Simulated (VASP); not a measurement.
# Cd3O (I4/mmm) in VASP: single point with PBE

Aim: the single point of Cd3O with PBE.

Program: VASP 6.6.1. These are calculated values, not measurements. Logs are shortened: lines on timing, memory, paths and dates and some standing lists are left out, and cuts for length are marked.

## Step 1: The cell of the first run

The structure is tetragonal, space group I4/mmm (No. 139). The conventional cell has a = 5.349 Å, b = 5.349 Å, c = 5.403 Å, α = 90.00°, β = 90.00°, γ = 90.00°. Cd (site symmetry -4m2) has 6 Cd at 2.70 to 3.00 Å and 4 O at 3.00 Å within 3.6 Å. Cd (site symmetry 4/mmm) has 2 O at 2.70 Å and 8 Cd at 3.00 Å within 3.6 Å. Within 3.6 Å of O (site symmetry 4/mmm) lie 10 Cd at 2.70 to 3.00 Å.

The cell was generated, and may not be a known phase.

## Step 2: Single point, PBE

The input, INCAR:

```
SYSTEM = Cd3O
ALGO = Normal
EDIFF = 1E-6
ENCUT = 600
GGA = PE
GGA_COMPAT = .False.
ISIF = 2
ISMEAR = 0
LASPH = .True.
LCHARG = .True.
LELF = .True.
LREAL = .False.
LVHAR = .True.
LWAVE = .False.
NBANDS = 29
NELM = 120
PREC = Accurate
SIGMA = 0.2
```

The input, KPOINTS:

```
k-points
0
Gamma
  5 5 5
  0 0 0
```

The input, POSCAR:

```
Cd3O
1.0
   -2.6746724309      2.6746724309      2.7015892399
    2.6746724309     -2.6746724309      2.7015892399
    2.6746724309      2.6746724309     -2.7015892399
Cd O
3 1
Direct
    0.7500000000      0.2500000000      0.5000000000
    0.2500000000      0.7500000000      0.5000000000
    0.5000000000      0.5000000000      0.0000000000
    0.0000000000      0.0000000000      0.0000000000
```

Potentials or basis: VASP PAW PBE potentials, release 64 (Cd, O).

Run with:

```
$ cat potpaw_PBE.64/Cd/POTCAR potpaw_PBE.64/O/POTCAR > POTCAR
$ mpirun -np 1 vasp_std > vasp.out
```

OUTCAR:

```text
SYSTEM = Cd3O
   EDIFF = 1E-6
   ENCUT = 600
   GGA = PE
   ISIF = 2
   ISMEAR = 0
   LASPH = .True.
   LREAL = .False.
   NELM = 120
   PREC = Accurate

 ion  position               nearest neighbor table
   1  0.750  0.250  0.500-   2 2.70   2 2.70   3 3.00   3 3.00   3 3.00   3 3.00   2 3.78   2 3.78
                             2 3.78   2 3.78
   2  0.250  0.750  0.500-   1 2.70   1 2.70   3 3.00   3 3.00   3 3.00   3 3.00   1 3.78   1 3.78
                             1 3.78   1 3.78
   3  0.500  0.500  0.000-   4 2.70   4 2.70   1 3.00   1 3.00   2 3.00   2 3.00   2 3.00   2 3.00
                             1 3.00   1 3.00
   4  0.000  0.000  0.000-   3 2.70   3 2.70

  LATTYP: Found a body centered tetragonal cell.
 ALAT       =     5.3493448618
 C/A-ratio  =     1.0100635908

  Lattice vectors:

 A1 = (  -2.6746724309,   2.6746724309,   2.7015892399)
 A2 = (   2.6746724309,  -2.6746724309,   2.7015892399)
 A3 = (   2.6746724309,   2.6746724309,  -2.7015892399)

Analysis of symmetry for initial positions (statically):
=====================================================================
 Subroutine PRICEL returns:
 Original cell was already a primitive cell.

 Routine SETGRP: Setting up the symmetry group for a
 body centered tetragonal supercell.

 Subroutine GETGRP returns: Found 16 space group operations
 (whereof 16 operations were pure point group operations)
 out of a pool of 16 trial point group operations.

The static configuration has the point symmetry D_4h.

Analysis of symmetry for dynamics (positions and initial velocities):
=====================================================================
 Subroutine PRICEL returns:
 Original cell was already a primitive cell.

 Routine SETGRP: Setting up the symmetry group for a
 body centered tetragonal supercell.

 Subroutine GETGRP returns: Found 16 space group operations
 (whereof 16 operations were pure point group operations)
 out of a pool of 16 trial point group operations.

The dynamic configuration has the point symmetry D_4h.

 Subroutine INISYM returns: Found 16 space group operations
 (whereof 16 operations are pure point group operations),
 and found     1 'primitive' translations

----------------------------------------------------------------------------------------

                                     Primitive cell

  volume of cell :      77.3073

  direct lattice vectors                    reciprocal lattice vectors
    -2.674672431  2.674672431  2.701589240     0.000000000  0.186938780  0.185076248
     2.674672431 -2.674672431  2.701589240     0.186938780  0.000000000  0.185076248
     2.674672431  2.674672431 -2.701589240     0.186938780  0.186938780  0.000000000

  length of vectors
     4.648260927  4.648260927  4.648260927     0.263057646  0.263057646  0.264371357

  position of ions in fractional coordinates (direct lattice)
     0.750000000  0.250000000  0.500000000
     0.250000000  0.750000000  0.500000000
     0.500000000  0.500000000  0.000000000
     0.000000000  0.000000000  0.000000000

  ion indices of the primitive-cell ions
   primitive index   ion index
                 1           1
                 2           2
                 3           3
                 4           4

----------------------------------------------------------------------------------------

 KPOINTS: k-points

Automatic generation of k-mesh.
 Grid dimensions read from file:
 generate k-points for:    5    5    5

 Generating k-lattice:

  Cartesian coordinates                     Fractional coordinates (reciprocal lattice)
     0.000000000  0.037387756  0.037015250     0.200000000  0.000000000  0.000000000
     0.037387756  0.000000000  0.037015250     0.000000000  0.200000000  0.000000000
     0.037387756  0.037387756  0.000000000     0.000000000  0.000000000  0.200000000

  Length of vectors
     0.052611529  0.052611529  0.052874271

  Shift w.r.t. Gamma in fractional coordinates (k-lattice)
     0.000000000  0.000000000  0.000000000

 Subroutine IBZKPT returns following result:
 ===========================================

 Found     18 irreducible k-points:

 Following reciprocal coordinates:
            Coordinates               Weight
  0.000000  0.000000  0.000000      1.000000
  0.200000 -0.000000  0.000000      8.000000
  0.400000 -0.000000  0.000000      8.000000
  0.200000  0.200000  0.000000      8.000000
  0.400000  0.200000 -0.000000     16.000000
 -0.400000  0.200000  0.000000     16.000000
[... 10 lines left out ...]
 -0.400000  0.400000  0.400000      4.000000
 -0.400000 -0.400000  0.400000      2.000000
   k-points           NKPTS =     18   k-points in BZ     NKDIM =     18   number of bands    NBANDS=     29
   number of dos      NEDOS =    301   number of ions     NIONS =      4
   total plane-waves  NPLWV =  64000
   dimension x,y,z NGX =    40 NGY =   40 NGZ =   40
   dimension x,y,z NGXF=    80 NGYF=   80 NGZF=   80
   ions per type =               3   1
   NGX,Y,Z   is equivalent  to a cutoff of  14.31, 14.31, 14.31 a.u.
   NGXF,Y,Z  is equivalent  to a cutoff of  28.61, 28.61, 28.61 a.u.
 SYSTEM =  Cd3O
   PREC   = accura    normal or accurate (medium, high low for compatibility)
   ISTART =      0    job   : 0-new  1-cont  2-samecut
   ICHARG =      2    charge: 1-file 2-atom 10-const
   ISPIN  =      1    spin polarized calculation?
   LNONCOLLINEAR =      F non collinear calculations
   LSORBIT =      F    spin-orbit coupling
   LASPH  =      T    aspherical Exc in radial PAW
   ENCUT  =  600.0 eV  44.10 Ry    6.64 a.u.   9.28  9.28  9.28*2*pi/ulx,y,z
   NELM   =    120;   NELMIN=  2; NELMDL= -5     # of ELM steps
   EDIFF  = 0.1E-05   stopping-criterion for ELM
   LREAL  =      F    real-space projection
   EDIFFG = 0.1E-04   stopping-criterion for IOM
   NSW    =      0    number of steps for IOM
   IBRION =     -1    ionic relax: 0-MD 1-quasi-New 2-CG
   NFREE  =      0    steps in history (QN), initial steepest desc. (CG)
   ISIF   =      2    stress and relaxation
   ISYM   =      2    0-nonsym 1-usesym 2-fastsym
   POTIM  = 0.5000    time-step for ionic-motion
   TEBEG  =    0.0;   TEEND  =   0.0 temperature during run
   PSTRESS=    0.0 pullay stress
   NELECT =      42.0000    total number of electrons
   NUPDOWN=      -1.0000    fix difference up-down
   EMIN   =  10.00;   EMAX   =-10.00  energy-range for DOS
   EFERMI =   0.00;   METHOD = LEGACY
   ISMEAR =     0;   SIGMA  =   0.20  broadening in eV -4-tet -1-fermi 0-gaus
   EFERMI_NEDOS =   21; number of points for ismear=-14 and -15
   IALGO  =     38    algorithm
   IMIX   =      4    mixing-type and parameters
     AMIX     =   0.40;   BMIX     =  1.00
     AMIX_MAG =   1.60;   BMIX_MAG =  1.00
  volume/ion in A,a.u.               =      19.33       130.42
  Fermi-wavevector in a.u.,A,eV,Ry     =   1.335830  2.524352 24.278793  1.784441
  Thomas-Fermi vector in A             =   2.464504
   LORBIT       =      0    0 simple, 1 ext, 2 COOP (PROOUT), +10 PAW based schemes
   GGA     = PE    functional components
   LHFCALC =     F    Hartree Fock is set to
   AEXX    =    0.0000 exact exchange contribution
   IVDW    =     0    specifies the selected vdW correction
   LEPSILON=     F    determine dielectric tensor
   LRPA    =     F    only Hartree local field effects (RPA)
 non-spin polarized calculation
 Gauss-broadening in eV      SIGMA  =   0.20
  energy-cutoff  :      600.00
  volume of cell :       77.31
 maximum number of plane-waves:      2595
 NGX is ok and might be reduce to    40

 number of electron      42.0000001 magnetization

 Free energy of the ion-electron system (eV)
  ---------------------------------------------------
  ext. energy  EPLUGINS =         0.00000000
  ---------------------------------------------------
  free energy    TOTEN  =        -6.89942507 eV

  energy without entropy =       -6.85737153  energy(sigma->0) =       -6.87839830

 E-fermi :   1.8835     XC(G=0): -10.6952

 val. band max:        1.8289359503   @ k =   0.4000   0.4000  -0.0000
 cond. band min:       1.9677613577   @ k =   0.2000   0.2000   0.2000
 fundamental gap:      0.1388254074
 Fermi energy:         1.8835048786

 k-point     1 :       0.0000    0.0000    0.0000
  band No.  band energies     occupation
      1     -14.3518      2.00000
      2      -7.9358      2.00000
      3      -7.3510      2.00000
      4      -7.3338      2.00000
      5      -7.3008      2.00000
      6      -7.3008      2.00000
[... 21 lines left out ...]
     28       9.4973      0.00000
     29       9.5704      0.00000

 k-point     2 :       0.2000   -0.0000    0.0000
  band No.  band energies     occupation
      1     -14.3259      2.00000
      2      -7.7429      2.00000
      3      -7.4326      2.00000
      4      -7.2788      2.00000
      5      -7.1651      2.00000
      6      -7.1198      2.00000
[... 21 lines left out ...]
     28       9.9372      0.00000
     29      10.3777      0.00000

 k-point     3 :       0.4000   -0.0000    0.0000
  band No.  band energies     occupation
      1     -14.2845      2.00000
      2      -7.3973      2.00000
      3      -7.2770      2.00000
      4      -7.0933      2.00000
      5      -7.0645      2.00000
      6      -6.9558      2.00000
[... 21 lines left out ...]
     28      11.4738      0.00000
     29      12.0417      0.00000

 k-point     4 :       0.2000    0.2000    0.0000
  band No.  band energies     occupation
      1     -14.2902      2.00000
      2      -7.3494      2.00000
      3      -7.2904      2.00000
      4      -7.1503      2.00000
      5      -7.0329      2.00000
      6      -6.9946      2.00000
[... 21 lines left out ...]
     28      10.2185      0.00000
     29      12.2806      0.00000

 k-point     5 :       0.4000    0.2000   -0.0000
  band No.  band energies     occupation
      1     -14.2762      2.00000
      2      -7.3995      2.00000
      3      -7.2257      2.00000
      4      -7.1252      2.00000
      5      -7.0693      2.00000
      6      -6.9843      2.00000
[... 21 lines left out ...]
     28      11.4323      0.00000
     29      12.3914      0.00000
[... 318 lines left out ...]
     28      12.1002      0.00000
     29      12.8037      0.00000

 k-point    16 :      -0.2000   -0.2000    0.2000
  band No.  band energies     occupation
      1     -14.3002      2.00000
      2      -7.2957      2.00000
      3      -7.2675      2.00000
      4      -7.1873      2.00000
      5      -6.9918      2.00000
      6      -6.9918      2.00000
[... 21 lines left out ...]
     28      10.0429      0.00000
     29      10.9822      0.00000

 k-point    17 :      -0.4000    0.4000    0.4000
  band No.  band energies     occupation
      1     -14.2905      2.00000
      2      -7.9080      2.00000
      3      -7.3201      2.00000
      4      -7.1702      2.00000
      5      -6.9366      2.00000
      6      -6.9062      2.00000
[... 21 lines left out ...]
     28      12.1769      0.00000
     29      13.4580      0.00000

 k-point    18 :      -0.4000   -0.4000    0.4000
  band No.  band energies     occupation
      1     -14.2829      2.00000
      2      -7.7260      2.00000
      3      -7.0560      2.00000
      4      -7.0560      2.00000
      5      -6.9885      2.00000
      6      -6.8921      2.00000
[... 21 lines left out ...]
     28      11.7851      0.00000
     29      13.1623      0.00000

------------------------ aborting loop because EDIFF is reached ----------------------------------------

  FORCE on cell =-STRESS in cart. coord.  units (eV):
  Direction    XX          YY          ZZ          XY          YZ          ZX
  --------------------------------------------------------------------------------------
  -------------------------------------------------------------------------------------
  Total        0.0639038      0.0639038      0.3930359      0.0000000      0.0000000      0.0000000
  in kB        1.3243929      1.3243929      8.1455855      0.0000000      0.0000000      0.0000000
  external PRESSURE =       3.5981237 kB  Pullay stress =       0.0000000 kB

 VOLUME and BASIS-vectors are now :
 -----------------------------------------------------------------------------
  energy-cutoff  :      600.00
  volume of cell :       77.31
      direct lattice vectors                 reciprocal lattice vectors
    -2.674672431  2.674672431  2.701589240     0.000000000  0.186938780  0.185076248
     2.674672431 -2.674672431  2.701589240     0.186938780  0.000000000  0.185076248
     2.674672431  2.674672431 -2.701589240     0.186938780  0.186938780  0.000000000

 POSITION                                       TOTAL-FORCE (eV/Angst)
 -----------------------------------------------------------------------------------
     -0.00000      2.67467      1.35079         0.000000     -0.000000     -0.000000
      2.67467     -0.00000      1.35079        -0.000000      0.000000      0.000000
      0.00000      0.00000      2.70159         0.000000     -0.000000      0.000000
      0.00000      0.00000      0.00000         0.000000     -0.000000      0.000000
 -----------------------------------------------------------------------------------
    total drift:                               -0.000000     -0.000000      0.000000

  FREE ENERGIE OF THE ION-ELECTRON SYSTEM (eV)
  ---------------------------------------------------
  free  energy   TOTEN  =        -6.8994250652 eV

  energy  without entropy=       -6.8573715340  energy(sigma->0) =       -6.87839830
```

Run time: 86 s. Hardware: 1 thread of Intel Xeon 8481C, shared host; peak memory 0.25 GiB.

What came out:

```yaml
Free_energy: -6.8994 eV
Pressure: 0.4 GPa
Band_gap_on_the_k_mesh: zero (bands 21 and 22 overlap by 2.63 eV)
```

Levels at points of the mesh, in eV from the Fermi level:
```tsv
k point	band 17	band 18	band 19	band 20	band 21	band 22	band 23	band 24	band 25	band 26
(0.00, 0.00, 0.00)	-6.52	-2.08	-1.70	-1.70	2.25	3.17	3.17	4.03	4.12	4.68
```

The gap in the log of VASP goes by the Fermi energy; the results here count the filled bands.